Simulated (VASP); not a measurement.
# SiGe (P6_3/mmc) in VASP: further runs

SiGe is run at these levels: PBE; tasks: single point.

All numbers are computed with VASP 6.6.1; they aren't measurements. Logs are shortened: lines on timing, memory, paths and dates and some standing lists are left out, and cuts for length are marked.

## Step 1: The cell of the first run

It takes space group P6_3/mmc (No. 194, hexagonal). Conventional cell: a = 3.686 Å, b = 3.686 Å, c = 6.131 Å, α = 90.00°, β = 90.00°, γ = 120.00°. Within 3.5 Å of Ge (site symmetry -3m) lie 6 Si at 2.62 Å and 2 Ge at 3.07 Å. Within 3.5 Å of Si (site symmetry -6m2) lie 6 Ge at 2.62 Å.

## Step 2: Single point, PBE

The input, INCAR:

```
  PREC = Accurate
  ENCUT = 500
  EDIFF = 1E-6
  ISMEAR = -1
  SIGMA = 0.02
  LREAL = False
  LASPH = True
  NELM = 120
  ALGO = Normal
  ISIF = 2
  LWAVE = False
  LCHARG = False
  GGA = PE
  NBANDS = 26
  GGA_COMPAT = False
```

The input, KPOINTS:

```
Automatic mesh
0
Gamma
  6 6 4
```

The input, POSCAR:

```
SiGe
1.0
    3.6862437509      0.0000000000      0.0000000000
   -1.8431218755      3.1923807328      0.0000000000
    0.0000000000      0.0000000000      6.1306785931
Ge Si
2 2
Direct
    0.0000000000      0.0000000000      0.0000000000
    0.0000000000      0.0000000000      0.5000000000
    0.3333333333      0.6666666667      0.2500000000
    0.6666666667      0.3333333333      0.7500000000
```

Potentials or basis: VASP PAW PBE potentials, release 64 (Ge_d, Si).

The run is started by

```
$ cat potpaw_PBE.64/Ge_d/POTCAR potpaw_PBE.64/Si/POTCAR > POTCAR
$ mpirun -np 1 vasp_std > vasp.out
```

OUTCAR:

```text
PREC = Accurate
   ENCUT = 500
   EDIFF = 1E-6
   ISMEAR = -1
   LREAL = False
   LASPH = True
   NELM = 120
   ISIF = 2
   GGA = PE

 ion  position               nearest neighbor table
   1  0.000  0.000  0.000-   3 2.62   4 2.62   4 2.62   3 2.62   4 2.62   3 2.62
   2  0.000  0.000  0.500-   3 2.62   4 2.62   4 2.62   3 2.62   4 2.62   3 2.62
   3  0.333  0.667  0.250-   1 2.62   2 2.62   1 2.62   2 2.62   1 2.62   2 2.62
   4  0.667  0.333  0.750-   1 2.62   2 2.62   1 2.62   2 2.62   1 2.62   2 2.62

  LATTYP: Found a hexagonal cell.
 ALAT       =     3.6862437509
 C/A-ratio  =     1.6631234957

  Lattice vectors:

 A1 = (   3.6862437509,   0.0000000000,   0.0000000000)
 A2 = (  -1.8431218755,   3.1923807328,   0.0000000000)
 A3 = (   0.0000000000,   0.0000000000,   6.1306785931)

Analysis of symmetry for initial positions (statically):
=====================================================================
 Subroutine PRICEL returns:
 Original cell was already a primitive cell.

 Routine SETGRP: Setting up the symmetry group for a
 hexagonal supercell.

 Subroutine GETGRP returns: Found 24 space group operations
 (whereof 12 operations were pure point group operations)
 out of a pool of 24 trial point group operations.

The static configuration has the point symmetry D_3d.
 The point group associated with its full space group is D_6h.

Analysis of symmetry for dynamics (positions and initial velocities):
=====================================================================
 Subroutine PRICEL returns:
 Original cell was already a primitive cell.

 Routine SETGRP: Setting up the symmetry group for a
 hexagonal supercell.

 Subroutine GETGRP returns: Found 24 space group operations
 (whereof 12 operations were pure point group operations)
 out of a pool of 24 trial point group operations.

The dynamic configuration has the point symmetry D_3d.
 The point group associated with its full space group is D_6h.

 Subroutine INISYM returns: Found 24 space group operations
 (whereof 12 operations are pure point group operations),
 and found     1 'primitive' translations

----------------------------------------------------------------------------------------

                                     Primitive cell

  volume of cell :      72.1452

  direct lattice vectors                    reciprocal lattice vectors
     3.686243751  0.000000000  0.000000000     0.271278859  0.156622922  0.000000000
    -1.843121876  3.192380733  0.000000000     0.000000000  0.313245845  0.000000000
     0.000000000  0.000000000  6.130678593     0.000000000  0.000000000  0.163114080

  length of vectors
     3.686243751  3.686243751  6.130678593     0.313245845  0.313245845  0.163114080

  position of ions in fractional coordinates (direct lattice)
     0.000000000  0.000000000  0.000000000
     0.000000000  0.000000000  0.500000000
     0.333333333  0.666666667  0.250000000
     0.666666667  0.333333333  0.750000000

  ion indices of the primitive-cell ions
   primitive index   ion index
                 1           1
                 2           2
                 3           3
                 4           4

----------------------------------------------------------------------------------------

 KPOINTS: Automatic mesh

Automatic generation of k-mesh.
 Grid dimensions read from file:
 generate k-points for:    6    6    4

 Generating k-lattice:

  Cartesian coordinates                     Fractional coordinates (reciprocal lattice)
     0.045213143  0.026103820  0.000000000     0.166666667 -0.000000000  0.000000000
     0.000000000  0.052207641  0.000000000     0.000000000  0.166666667  0.000000000
     0.000000000  0.000000000  0.040778520     0.000000000  0.000000000  0.250000000

  Length of vectors
     0.052207641  0.052207641  0.040778520

  Shift w.r.t. Gamma in fractional coordinates (k-lattice)
     0.000000000  0.000000000  0.000000000

 Subroutine IBZKPT returns following result:
 ===========================================

 Found     21 irreducible k-points:

 Following reciprocal coordinates:
            Coordinates               Weight
  0.000000  0.000000  0.000000      1.000000
  0.166667  0.000000  0.000000      6.000000
  0.333333  0.000000  0.000000      6.000000
  0.500000 -0.000000  0.000000      3.000000
  0.166667  0.166667  0.000000      6.000000
  0.333333  0.166667  0.000000     12.000000
[... 13 lines left out ...]
  0.333333  0.166667  0.500000     12.000000
  0.333333  0.333333  0.500000      2.000000
   k-points           NKPTS =     21   k-points in BZ     NKDIM =     21   number of bands    NBANDS=     26
   number of dos      NEDOS =    301   number of ions     NIONS =      4
   total plane-waves  NPLWV =  37632
   dimension x,y,z NGX =    28 NGY =   28 NGZ =   48
   dimension x,y,z NGXF=    56 NGYF=   56 NGZF=   96
   ions per type =               2   2
   NGX,Y,Z   is equivalent  to a cutoff of  12.63, 12.63, 13.02 a.u.
   NGXF,Y,Z  is equivalent  to a cutoff of  25.26, 25.26, 26.03 a.u.
 SYSTEM =  unknown system
   PREC   = accura    normal or accurate (medium, high low for compatibility)
   ISTART =      0    job   : 0-new  1-cont  2-samecut
   ICHARG =      2    charge: 1-file 2-atom 10-const
   ISPIN  =      1    spin polarized calculation?
   LNONCOLLINEAR =      F non collinear calculations
   LSORBIT =      F    spin-orbit coupling
   LASPH  =      T    aspherical Exc in radial PAW
   ENCUT  =  500.0 eV  36.75 Ry    6.06 a.u.   6.72  6.72 11.18*2*pi/ulx,y,z
   NELM   =    120;   NELMIN=  2; NELMDL= -5     # of ELM steps
   EDIFF  = 0.1E-05   stopping-criterion for ELM
   LREAL  =      F    real-space projection
   EDIFFG = 0.1E-04   stopping-criterion for IOM
   NSW    =      0    number of steps for IOM
   IBRION =     -1    ionic relax: 0-MD 1-quasi-New 2-CG
   NFREE  =      0    steps in history (QN), initial steepest desc. (CG)
   ISIF   =      2    stress and relaxation
   ISYM   =      2    0-nonsym 1-usesym 2-fastsym
   POTIM  = 0.5000    time-step for ionic-motion
   TEBEG  =    0.0;   TEEND  =   0.0 temperature during run
   PSTRESS=    0.0 pullay stress
   NELECT =      36.0000    total number of electrons
   NUPDOWN=      -1.0000    fix difference up-down
   EMIN   =  10.00;   EMAX   =-10.00  energy-range for DOS
   EFERMI =   0.00;   METHOD = LEGACY
   ISMEAR =    -1;   SIGMA  =   0.02  broadening in eV -4-tet -1-fermi 0-gaus
   EFERMI_NEDOS =   21; number of points for ismear=-14 and -15
   IALGO  =     38    algorithm
   IMIX   =      4    mixing-type and parameters
     AMIX     =   0.40;   BMIX     =  1.00
     AMIX_MAG =   1.60;   BMIX_MAG =  1.00
  volume/ion in A,a.u.               =      18.04       121.71
  Fermi-wavevector in a.u.,A,eV,Ry     =   1.298494  2.453798 22.940597  1.686086
  Thomas-Fermi vector in A             =   2.429819
   LORBIT       =      0    0 simple, 1 ext, 2 COOP (PROOUT), +10 PAW based schemes
   GGA     = PE    functional components
   LHFCALC =     F    Hartree Fock is set to
   AEXX    =    0.0000 exact exchange contribution
   IVDW    =     0    specifies the selected vdW correction
   LEPSILON=     F    determine dielectric tensor
   LRPA    =     F    only Hartree local field effects (RPA)
 non-spin polarized calculation
  energy-cutoff  :      500.00
  volume of cell :       72.15
 maximum number of plane-waves:      1846
 NGX is ok and might be reduce to    28
   NGX = 13   NGY = 13   NGZ = 23

 number of electron      36.0000026 magnetization

 Free energy of the ion-electron system (eV)
  ---------------------------------------------------
  ext. energy  EPLUGINS =         0.00000000
  ---------------------------------------------------
  free energy    TOTEN  =       -18.32643248 eV

  energy without entropy =      -18.32506289  energy(sigma->0) =      -18.32574768

 E-fermi :   7.2274     XC(G=0): -10.7674

 val. band max:        7.0779188197   @ k =   0.1667   0.1667   0.2500
 cond. band min:       7.2452090390   @ k =   0.1667   0.0000   0.0000
 fundamental gap:      0.1672902192
 Fermi energy:         7.2274160696

 k-point     1 :       0.0000    0.0000    0.0000
  band No.  band energies     occupation
      1     -17.4594      2.00000
      2     -17.4340      2.00000
      3     -17.4340      2.00000
      4     -17.4075      2.00000
      5     -17.4075      2.00000
      6     -17.3893      2.00000
[... 18 lines left out ...]
     25      12.1562      0.00000
     26      12.2878      0.00000

 k-point     2 :       0.1667    0.0000    0.0000
  band No.  band energies     occupation
      1     -17.4578      2.00000
      2     -17.4372      2.00000
      3     -17.4343      2.00000
      4     -17.4090      2.00000
      5     -17.4069      2.00000
      6     -17.3898      2.00000
[... 18 lines left out ...]
     25      12.3805      0.00000
     26      13.1586      0.00000

 k-point     3 :       0.3333    0.0000    0.0000
  band No.  band energies     occupation
      1     -17.4548      2.00000
      2     -17.4434      2.00000
      3     -17.4350      2.00000
      4     -17.4120      2.00000
      5     -17.4065      2.00000
      6     -17.3906      2.00000
[... 18 lines left out ...]
     25      14.7427      0.00000
     26      15.7574      0.00000

 k-point     4 :       0.5000   -0.0000    0.0000
  band No.  band energies     occupation
      1     -17.4536      2.00000
      2     -17.4463      2.00000
      3     -17.4355      2.00000
      4     -17.4136      2.00000
      5     -17.4064      2.00000
      6     -17.3909      2.00000
[... 18 lines left out ...]
     25      14.6349      0.00000
     26      15.7238      0.00000
[... 409 lines left out ...]
      1     -17.4257      2.00000
      2     -17.4257      2.00000
      3     -17.4213      2.00000
      4     -17.4213      2.00000
      5     -17.4167      2.00000
      6     -17.4167      2.00000
[... 18 lines left out ...]
     25      13.2511      0.00000
     26      13.2511      0.00000

 k-point    20 :       0.3333    0.1667    0.5000
  band No.  band energies     occupation
      1     -17.4284      2.00000
      2     -17.4284      2.00000
      3     -17.4222      2.00000
      4     -17.4222      2.00000
      5     -17.4141      2.00000
      6     -17.4141      2.00000
[... 18 lines left out ...]
     25      15.0913      0.00000
     26      15.0913      0.00000

 k-point    21 :       0.3333    0.3333    0.5000
  band No.  band energies     occupation
      1     -17.4270      2.00000
      2     -17.4270      2.00000
      3     -17.4247      2.00000
      4     -17.4247      2.00000
      5     -17.4129      2.00000
      6     -17.4129      2.00000
[... 18 lines left out ...]
     25      14.7737      0.00000
     26      14.7737      0.00000

------------------------ aborting loop because EDIFF is reached ----------------------------------------

  FORCE on cell =-STRESS in cart. coord.  units (eV):
  Direction    XX          YY          ZZ          XY          YZ          ZX
  --------------------------------------------------------------------------------------
  -------------------------------------------------------------------------------------
  Total        0.2094791      0.2094791      1.6219006     -0.0000000      0.0000000      0.0000000
  in kB        4.6520467      4.6520467     36.0186581     -0.0000000      0.0000000      0.0000000
  external PRESSURE =      15.1075838 kB  Pullay stress =       0.0000000 kB

 VOLUME and BASIS-vectors are now :
 -----------------------------------------------------------------------------
  energy-cutoff  :      500.00
  volume of cell :       72.15
      direct lattice vectors                 reciprocal lattice vectors
     3.686243751  0.000000000  0.000000000     0.271278859  0.156622922  0.000000000
    -1.843121876  3.192380733  0.000000000     0.000000000  0.313245845  0.000000000
     0.000000000  0.000000000  6.130678593     0.000000000  0.000000000  0.163114080

 POSITION                                       TOTAL-FORCE (eV/Angst)
 -----------------------------------------------------------------------------------
      0.00000      0.00000      0.00000         0.000000      0.000000      0.000000
      0.00000      0.00000      3.06534         0.000000      0.000000      0.000000
     -0.00000      2.12825      1.53267        -0.000000      0.000000     -0.000000
      1.84312      1.06413      4.59801         0.000000     -0.000000     -0.000000
 -----------------------------------------------------------------------------------
    total drift:                               -0.000000      0.000000      0.000000

  FREE ENERGIE OF THE ION-ELECTRON SYSTEM (eV)
  ---------------------------------------------------
  free  energy   TOTEN  =       -18.3264324789 eV

  energy  without entropy=      -18.3250628904  energy(sigma->0) =      -18.32574768
```

It took 19 s on 1 thread of Intel Xeon Platinum 8488C (Sapphire Rapids), shared host; peak memory 0.19 GiB.

Results:

- Free energy: -18.3264 eV
- Pressure: 1.5 GPa
- Band gap on the k mesh: zero (bands 18 and 19 overlap by 4.12 eV)

Stress tensor (GPa, compression positive):
```
0.47 0.00 0.00
0.00 0.47 0.00
0.00 0.00 3.60
```

## Step 3: Single point, PBE, collinear spin, zero start

The input, INCAR:

```
PREC = Accurate ; ENCUT = 500
EDIFF = 1E-6 ; ISMEAR = -1
SIGMA = 0.02 ; LREAL = False
LASPH = True ; NELM = 200
ALGO = Normal ; ISIF = 2
LWAVE = False ; LCHARG = False
ISPIN = 2 ; MAGMOM = 0 0 0 0
LORBIT = 11 ; GGA = PE
NBANDS = 30 ; GGA_COMPAT = False
```

The input, KPOINTS:

```
regular mesh
0
Gamma
  6 6 4
```

POSCAR is that of step 2.

Potentials or basis: VASP PAW PBE potentials, release 64 (Ge_d, Si).

The run is started by

```
$ cat potpaw_PBE.64/Ge_d/POTCAR potpaw_PBE.64/Si/POTCAR > POTCAR
$ mpirun -np 1 vasp_std > vasp.out
```

It took 41 s on 1 thread of Intel Xeon Platinum 8488C (Sapphire Rapids), shared host; peak memory 0.24 GiB.

The run converged. Its results:

| Quantity | Value |
| --- | --- |
| Free energy | -18.3264 eV |
| Pressure | 1.5 GPa |
| Band gap on the k mesh | zero (filled and empty bands overlap) |
| Net moment | 0.00 μB per cell |
| Valence electrons inside the program's atomic spheres | Ge 12.33; Si 1.58 |

Stress tensor (GPa, compression positive):
```
0.45 0.00 0.00
0.00 0.45 0.00
0.00 0.00 3.57
```

Levels at points of the mesh, in eV from the Fermi level:
Spin up:
```tsv
k point	band 14	band 15	band 16	band 17	band 18	band 19	band 20	band 21	band 22	band 23
(0.00, 0.00, 0.00)	-0.58	-0.58	0.40	0.44	1.18	1.18	2.86	2.86	3.05	4.75
(0.50, 0.00, 0.00)	-5.65	-5.64	-4.67	-2.87	0.53	0.87	1.04	1.59	2.86	3.78
(0.00, 0.00, 0.50)	-4.71	0.21	0.21	0.21	0.21	2.05	2.05	3.21	3.21	3.21
(0.50, 0.00, 0.50)	-7.79	-1.89	-1.89	-1.64	-1.64	-1.44	-1.44	2.36	2.36	5.41
```
Spin down:
```
           k point  band 14  band 15  band 16  band 17  band 18  band 19  band 20  band 21  band 22  band 23
(0.00, 0.00, 0.00)    -0.58    -0.58     0.40     0.44     1.18     1.18     2.86     2.86     3.05     4.75
(0.50, 0.00, 0.00)    -5.65    -5.64    -4.67    -2.87     0.53     0.87     1.04     1.59     2.86     3.78
(0.00, 0.00, 0.50)    -4.71     0.21     0.21     0.21     0.21     2.05     2.05     3.21     3.21     3.21
(0.50, 0.00, 0.50)    -7.79    -1.89    -1.89    -1.64    -1.64    -1.44    -1.44     2.36     2.36     5.41
```
